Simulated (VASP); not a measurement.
# La2Hf2O (P4/mmm) in VASP: further runs, part 2 of 2

VASP 6.6.1. Earlier steps stand in the parts before.

## Step 3: Single point, PBE

This run uses another cell than the first one, of 23.24 Å³/atom.

INCAR reads:

```
PREC = Accurate ; ENCUT = 520
EDIFF = 1E-7 ; ISMEAR = 0
SIGMA = 0.1 ; LREAL = False
LASPH = True ; NELM = 80
ALGO = Normal ; ISIF = 2
LWAVE = False ; LCHARG = True
GGA = PE ; LELF = True
LVHAR = True ; NBANDS = 32
```

KPOINTS reads:

```
regular mesh
0
Gamma
  4 4 4
```

POSCAR reads:

```
La2Hf2O
1.0
    4.4370069600      0.0000000000      0.0000000000
    0.0000000000      4.4370069600      0.0000000000
    0.0000000000      0.0000000000      5.9028168300
La Hf O
2 2 1
Direct
    0.0000000000      0.0000000000      0.0000000000
    0.5000000000      0.5000000000      0.0000000000
    0.0000000000      0.5000000000      0.5000000000
    0.5000000000      0.0000000000      0.5000000000
    0.5000000000      0.5000000000      0.5000000000
```

Potentials or basis: VASP PAW PBE potentials, release 64 (La, Hf_pv, O).

The run is started by

```sh
cat potpaw_PBE.64/La/POTCAR potpaw_PBE.64/Hf_pv/POTCAR potpaw_PBE.64/O/POTCAR > POTCAR
mpirun -np 1 vasp_std > vasp.out
```

OUTCAR:

```text
PREC = Accurate
   ENCUT = 520
   EDIFF = 1E-7
   ISMEAR = 0
   LREAL = False
   LASPH = True
   NELM = 80
   ISIF = 2
   GGA = PE

 ion  position               nearest neighbor table
   1  0.000  0.000  0.000-   2 3.14   2 3.14   2 3.14   2 3.14   4 3.69   3 3.69   3 3.69   3 3.69
                             4 3.69   4 3.69   4 3.69   3 3.69
   2  0.500  0.500  0.000-   1 3.14   1 3.14   1 3.14   1 3.14   4 3.69   3 3.69   4 3.69   4 3.69
                             4 3.69   3 3.69   3 3.69   3 3.69
   3  0.000  0.500  0.500-   5 2.22   5 2.22   4 3.14   4 3.14   4 3.14   4 3.14   1 3.69   1 3.69
                             1 3.69   2 3.69   2 3.69   1 3.69   2 3.69   2 3.69
   4  0.500  0.000  0.500-   5 2.22   5 2.22   3 3.14   3 3.14   3 3.14   3 3.14   2 3.69   1 3.69
                             2 3.69   2 3.69   1 3.69   1 3.69   1 3.69   2 3.69
   5  0.500  0.500  0.500-   3 2.22   4 2.22   4 2.22   3 2.22

  LATTYP: Found a simple tetragonal cell.
 ALAT       =     4.4370069600
 C/A-ratio  =     1.3303600565

  Lattice vectors:

 A1 = (   4.4370069600,   0.0000000000,   0.0000000000)
 A2 = (   0.0000000000,   4.4370069600,   0.0000000000)
 A3 = (   0.0000000000,   0.0000000000,   5.9028168300)

Analysis of symmetry for initial positions (statically):
=====================================================================
 Subroutine PRICEL returns:
 Original cell was already a primitive cell.

 Routine SETGRP: Setting up the symmetry group for a
 simple tetragonal supercell.

 Subroutine GETGRP returns: Found 16 space group operations
 (whereof 16 operations were pure point group operations)
 out of a pool of 16 trial point group operations.

The static configuration has the point symmetry D_4h.

Analysis of symmetry for dynamics (positions and initial velocities):
=====================================================================
 Subroutine PRICEL returns:
 Original cell was already a primitive cell.

 Routine SETGRP: Setting up the symmetry group for a
 simple tetragonal supercell.

 Subroutine GETGRP returns: Found 16 space group operations
 (whereof 16 operations were pure point group operations)
 out of a pool of 16 trial point group operations.

The dynamic configuration has the point symmetry D_4h.

 Subroutine INISYM returns: Found 16 space group operations
 (whereof 16 operations are pure point group operations),
 and found     1 'primitive' translations

----------------------------------------------------------------------------------------

                                     Primitive cell

  volume of cell :     116.2089

  direct lattice vectors                    reciprocal lattice vectors
     4.437006960  0.000000000  0.000000000     0.225377154  0.000000000  0.000000000
     0.000000000  4.437006960  0.000000000     0.000000000  0.225377154  0.000000000
     0.000000000  0.000000000  5.902816830     0.000000000  0.000000000  0.169410644

  length of vectors
     4.437006960  4.437006960  5.902816830     0.225377154  0.225377154  0.169410644

  position of ions in fractional coordinates (direct lattice)
     0.000000000  0.000000000  0.000000000
     0.500000000  0.500000000  0.000000000
     0.000000000  0.500000000  0.500000000
     0.500000000  0.000000000  0.500000000
     0.500000000  0.500000000  0.500000000
[... 36 lines left out ...]
            Coordinates               Weight
  0.000000  0.000000  0.000000      1.000000
  0.250000  0.000000  0.000000      4.000000
  0.500000  0.000000  0.000000      2.000000
  0.250000  0.250000  0.000000      4.000000
  0.500000  0.250000  0.000000      4.000000
  0.500000  0.500000  0.000000      1.000000
[... 10 lines left out ...]
  0.500000  0.250000  0.500000      4.000000
  0.500000  0.500000  0.500000      1.000000
   k-points           NKPTS =     18   k-points in BZ     NKDIM =     18   number of bands    NBANDS=     32
   number of dos      NEDOS =    301   number of ions     NIONS =      5
   total plane-waves  NPLWV =  62208
   dimension x,y,z NGX =    36 NGY =   36 NGZ =   48
   dimension x,y,z NGXF=    72 NGYF=   72 NGZF=   96
   ions per type =               2   2   1
   NGX,Y,Z   is equivalent  to a cutoff of  13.49, 13.49, 13.52 a.u.
   NGXF,Y,Z  is equivalent  to a cutoff of  26.98, 26.98, 27.04 a.u.
 SYSTEM =  unknown system
   PREC   = accura    normal or accurate (medium, high low for compatibility)
   ISTART =      0    job   : 0-new  1-cont  2-samecut
   ICHARG =      2    charge: 1-file 2-atom 10-const
   ISPIN  =      1    spin polarized calculation?
   LNONCOLLINEAR =      F non collinear calculations
   LSORBIT =      F    spin-orbit coupling
   LASPH  =      T    aspherical Exc in radial PAW
   ENCUT  =  520.0 eV  38.22 Ry    6.18 a.u.   8.25  8.25 10.98*2*pi/ulx,y,z
   NELM   =     80;   NELMIN=  2; NELMDL= -5     # of ELM steps
   EDIFF  = 0.1E-06   stopping-criterion for ELM
   LREAL  =      F    real-space projection
   EDIFFG = 0.1E-05   stopping-criterion for IOM
   NSW    =      0    number of steps for IOM
   IBRION =     -1    ionic relax: 0-MD 1-quasi-New 2-CG
   NFREE  =      0    steps in history (QN), initial steepest desc. (CG)
   ISIF   =      2    stress and relaxation
   ISYM   =      2    0-nonsym 1-usesym 2-fastsym
   POTIM  = 0.5000    time-step for ionic-motion
   TEBEG  =    0.0;   TEEND  =   0.0 temperature during run
   PSTRESS=    0.0 pullay stress
   NELECT =      48.0000    total number of electrons
   NUPDOWN=      -1.0000    fix difference up-down
   EMIN   =  10.00;   EMAX   =-10.00  energy-range for DOS
   EFERMI =   0.00;   METHOD = LEGACY
   ISMEAR =     0;   SIGMA  =   0.10  broadening in eV -4-tet -1-fermi 0-gaus
   EFERMI_NEDOS =   21; number of points for ismear=-14 and -15
   IALGO  =     38    algorithm
   IMIX   =      4    mixing-type and parameters
     AMIX     =   0.40;   BMIX     =  1.00
     AMIX_MAG =   1.60;   BMIX_MAG =  1.00
  volume/ion in A,a.u.               =      23.24       156.84
  Fermi-wavevector in a.u.,A,eV,Ry     =   1.219201  2.303956 20.224403  1.486452
  Thomas-Fermi vector in A             =   2.354462
   LORBIT       =      0    0 simple, 1 ext, 2 COOP (PROOUT), +10 PAW based schemes
   GGA     = PE    functional components
   LHFCALC =     F    Hartree Fock is set to
   AEXX    =    0.0000 exact exchange contribution
   IVDW    =     0    specifies the selected vdW correction
   LEPSILON=     F    determine dielectric tensor
   LRPA    =     F    only Hartree local field effects (RPA)
 non-spin polarized calculation
 Gauss-broadening in eV      SIGMA  =   0.10
  energy-cutoff  :      520.00
  volume of cell :      116.21
 maximum number of plane-waves:      3144
 NGX is ok and might be reduce to    36

 number of electron      47.9999994 magnetization

 Free energy of the ion-electron system (eV)
  ---------------------------------------------------
  ext. energy  EPLUGINS =         0.00000000
  ---------------------------------------------------
  free energy    TOTEN  =       -38.57704607 eV

  energy without entropy =      -38.54118394  energy(sigma->0) =      -38.55911500

 E-fermi :   7.4739     XC(G=0): -10.6846

 val. band max:        7.4165352880   @ k =   0.5000   0.5000   0.5000
 cond. band min:       7.4816435401   @ k =   0.5000   0.0000   0.2500
 fundamental gap:      0.0651082521
 Fermi energy:         7.4739259626

 k-point     1 :       0.0000    0.0000    0.0000
  band No.  band energies     occupation
      1     -25.3402      2.00000
      2     -24.4641      2.00000
      3     -23.9225      2.00000
      4     -23.9225      2.00000
      5     -23.6173      2.00000
      6     -23.5147      2.00000
[... 619 lines left out ...]
     31       9.5542      0.00000
     32       9.5938      0.00000

------------------------ aborting loop because EDIFF is reached ----------------------------------------

  FORCE on cell =-STRESS in cart. coord.  units (eV):
  Direction    XX          YY          ZZ          XY          YZ          ZX
  --------------------------------------------------------------------------------------
  -------------------------------------------------------------------------------------
  Total        0.7379226      0.7379226     -5.9726022      0.0000000      0.0000000      0.0000000
  in kB       10.1737683     10.1737683    -82.3445088      0.0000000      0.0000000      0.0000000
  external PRESSURE =     -20.6656574 kB  Pullay stress =       0.0000000 kB

 VOLUME and BASIS-vectors are now :
 -----------------------------------------------------------------------------
  energy-cutoff  :      520.00
  volume of cell :      116.21
      direct lattice vectors                 reciprocal lattice vectors
     4.437006960  0.000000000  0.000000000     0.225377154  0.000000000  0.000000000
     0.000000000  4.437006960  0.000000000     0.000000000  0.225377154  0.000000000
     0.000000000  0.000000000  5.902816830     0.000000000  0.000000000  0.169410644

 POSITION                                       TOTAL-FORCE (eV/Angst)
 -----------------------------------------------------------------------------------
      0.00000      0.00000      0.00000         0.000000      0.000000      0.000000
      2.21850      2.21850      0.00000         0.000000      0.000000      0.000000
      0.00000      2.21850      2.95141         0.000000      0.000000      0.000000
      2.21850      0.00000      2.95141         0.000000      0.000000      0.000000
      2.21850      2.21850      2.95141         0.000000      0.000000      0.000000
 -----------------------------------------------------------------------------------
    total drift:                                0.000000      0.000000      0.000000

  FREE ENERGIE OF THE ION-ELECTRON SYSTEM (eV)
  ---------------------------------------------------
  free  energy   TOTEN  =       -38.5770460710 eV

  energy  without entropy=      -38.5411839358  energy(sigma->0) =      -38.55911500
```

OSZICAR:

```text
N       E                     dE             d eps       ncg     rms          rms(c)
DAV:   1     0.566858411095E+03    0.56686E+03   -0.19051E+04  1168   0.212E+03
[... 11 lines left out ...]
DAV:  13    -0.385770201061E+02   -0.15508E-03   -0.16320E-03  2024   0.243E-01    0.103E-01
DAV:  14    -0.385770871989E+02   -0.67093E-04   -0.27343E-04  2072   0.114E-01    0.412E-02
DAV:  15    -0.385770473011E+02    0.39898E-04   -0.16554E-04  1784   0.922E-02    0.109E-02
DAV:  16    -0.385770463111E+02    0.99005E-06   -0.20220E-05  2136   0.311E-02    0.130E-02
DAV:  17    -0.385770463016E+02    0.94396E-08   -0.17567E-06  1840   0.781E-03    0.421E-03
DAV:  18    -0.385770460114E+02    0.29020E-06   -0.48037E-07  1584   0.499E-03    0.240E-03
DAV:  19    -0.385770460710E+02   -0.59523E-07   -0.70159E-08  1040   0.304E-03
   1 F= -.38577046E+02 E0= -.38559115E+02  d E =-.358621E-01
```

stdout:

```text
POSCAR found type information on POSCAR LaHfO
 POSCAR found :  3 types and       5 ions
 scaLAPACK will be used
 LDA part: xc-table for (Slater+PW92), standard interpolation
 POSCAR, INCAR and KPOINTS ok, starting setup
 FFT: planning ... GRIDC
 FFT: planning ... GRID_SOFT
 FFT: planning ... GRID
 WAVECAR not read
 entering main loop
```

It took 72 s on 1 thread of Intel Xeon 6975P-C (Granite Rapids), shared host; peak memory 0.28 GiB.

What came out:

| Quantity | Value |
| --- | --- |
| Free energy | -38.5770 eV |
| Pressure | -2.1 GPa |
| Band gap on the k mesh | zero (bands 24 and 25 overlap by 1.22 eV) |

Caveat: the stress differs along the axes, from -8 to 1 GPa; spin-orbit coupling is left out, which moves the levels of the heavy elements.

## Step 4: Single point, PBE

This run uses another cell than the first one, of 22.34 Å³/atom.

INCAR reads:

```
PREC = Accurate
ENCUT = 520
EDIFF = 1E-6
ISMEAR = 0
SIGMA = 0.1
LREAL = F
LASPH = T
NELM = 60
ALGO = Normal
ISIF = 2
LWAVE = F
LCHARG = F
GGA = PE
NBANDS = 32
```

KPOINTS reads:

```
Automatic mesh
0
Gamma
  8 8 8
```

POSCAR, as its differences from that of step 3:

```diff
@@ -2,5 +2,5 @@
 1.0
-    4.4370069600      0.0000000000      0.0000000000
-    0.0000000000      4.4370069600      0.0000000000
-    0.0000000000      0.0000000000      5.9028168300
+    4.5420195560      0.0000000000      0.0000000000
+    0.0000000000      4.5420195560      0.0000000000
+    0.0000000000      0.0000000000      5.4150255172
 La Hf O
```

The run is started by

```sh
cat potpaw_PBE.64/La/POTCAR potpaw_PBE.64/Hf_pv/POTCAR potpaw_PBE.64/O/POTCAR > POTCAR
mpirun -np 1 vasp_std > vasp.out
```

Run time: 2.8 min. Hardware: 1 thread of Intel Xeon 6975P-C (Granite Rapids), shared host; peak memory 0.41 GiB.

Results (log left out):

| Property | Result |
| --- | --- |
| Free energy | -38.8868 eV |
| Pressure | -0.5 GPa |
| Band gap on the k mesh | zero (bands 24 and 25 overlap by 1.20 eV) |

Stress tensor (GPa, compression positive):
```
-0.64  0.00  0.00
 0.00 -0.64  0.00
 0.00  0.00 -0.23
```

Levels at points of the mesh, in eV from the Fermi level:
```csv
k point,band 21,band 22,band 23,band 24,band 25,band 26,band 27,band 28
"(0.00, 0.00, 0.00)",-2.13,-1.98,-1.98,-1.85,0.13,1.72,1.86,1.92
"(0.50, 0.00, 0.00)",-0.80,-0.77,-0.48,-0.47,0.13,0.15,0.68,1.50
"(0.50, 0.50, 0.00)",-0.95,-0.80,-0.80,-0.20,0.13,0.45,0.53,0.53
"(0.00, 0.00, 0.50)",-1.77,-1.36,-0.73,-0.17,-0.17,0.11,0.22,0.37
"(0.50, 0.00, 0.50)",-0.70,-0.45,-0.34,0.10,0.20,0.59,0.90,1.11
"(0.50, 0.50, 0.50)",-1.75,-0.34,0.54,0.54,0.80,0.85,1.54,1.54
```

Caveat: spin-orbit coupling is left out, which moves the levels of the heavy elements.

## Step 5: Summary

| cell | k mesh | gap on the mesh (eV) | pressure (GPa) |
| --- | --- | --- | --- |
| a = 4.548, b = 4.548, c = 5.421 Å, 5 atoms | 4 × 4 × 4 | none | -0.7 |
| a = 4.437, b = 4.437, c = 5.903 Å, 5 atoms | 4 × 4 × 4 | none | -2.1 |
| a = 4.542, b = 4.542, c = 5.415 Å, 5 atoms | 8 × 8 × 8 | none | -0.5 |

Alike in all rows: task single point; level PBE; potentials or basis VASP PAW PBE potentials, release 64 (La, Hf_pv, O); no spin polarisation; cutoff (eV) 520; smearing gaussian 0.1 eV.

Caveats: spin-orbit coupling is left out, which moves the levels of the heavy elements; the stress differs along the axes, from -8 to 1 GPa (at least some runs).

Total energies depend on the potentials used, so only differences within one code and one set of settings carry meaning.

The gap in the log of VASP goes by the Fermi energy; the results here count the filled bands.